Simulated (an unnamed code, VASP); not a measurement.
**Two plane-wave programs on Au**

The input INCAR:

```
ALGO = Fast
EDIFF = 1E-7
ENCUT = 520
GGA = PS
ISIF = 2
ISMEAR = 0
LASPH = True
LCHARG = False
LREAL = False
LWAVE = False
NBANDS = 18
NELM = 60
PREC = Accurate
SIGMA = 0.15
```

File KPOINTS:

```
k-points
0
Gamma
  24 24 12
```

The input POSCAR:

```
Au
1.0
    2.7219306150      0.0000000000      0.0000000000
   -1.3609653075      2.3572610599      0.0000000000
    0.0000000000      0.0000000000      4.5510491130
Au
2
Direct
    0.3333333333      0.6666666667      0.7500000000
    0.6666666667      0.3333333333      0.2500000000
```

Input for the unnamed code:

```yaml
crystal:
  lattice:
    - [2.721930615, 0.0, 0.0]
    - [-1.3609653075, 2.3572610599, 0.0]
    - [0.0, 0.0, 4.551049113]
  atoms:
    - { symbol: Au, position: [0.3333333333, 0.6666666667, 0.75] }
    - { symbol: Au, position: [0.6666666667, 0.3333333333, 0.25] }
basis:
  ecutwfc: 420
kpoints:
  mp_grid: { grid: [24, 24, 12] }
hamiltonian:
  xc: pbesol
scf:
  occupations: { method: gaussian, width: 0.15 }
output:
  forces: true
  stress: true
  eigenvalues: true
```

Change from the starting cell: strain -0.050 along x and y, -0.050 along z, atoms carried along.

Alike in both runs: task single point; functional PBEsol; k mesh 24 × 24 × 12; occupations gaussian, width 0.15 eV; no spin polarisation.

|  | VASP | unnamed code |
| --- | --- | --- |
| version | VASP 6.6.1 | unnamed code |
| potentials or method | VASP PAW PBE potentials, release 64 (Au) | scalar-relativistic, plane waves, PAW |
| plane-wave cutoff (eV) | 520 | 420 |
| valence electrons in the cell | 22 | 38 |

|  | VASP | unnamed code | unnamed code less VASP |
| --- | --- | --- | --- |
| gap on the k mesh at the Fermi level (eV) | none | none | - |
| pressure (GPa) | 41.0 | 41.4 | +0.38 |
| traceless stress, the component that is largest in VASP (GPa) | -0.63 | -0.62 | +0.012 |

VASP's potentials were made for PBE, not for PBEsol. A gap of «none» marks a metal or a gap that the smearing closes. Both programs put the cell under a high pressure, so it lies far from rest at this level. VASP's potentials hold 22 valence electrons a cell and the unnamed code's 38, so a difference there can come from the potentials and not from the codes.

Spin-orbit coupling is off throughout.

How long it took:

- unnamed code: 3.5 s of wall time on 2 threads of an Intel Xeon 6975P-C (Granite Rapids), started by `dft run input.yaml --threads 2 --pin off --max-ram 5120MiB --backend cpu --events-out ev --progress --plain --runs-dir out`.

Each time is that of a single run on a host shared with other jobs, which can slow it. A run may also have computed things that aren't shown. The unnamed code was a development build. These times show the scale of the cost.
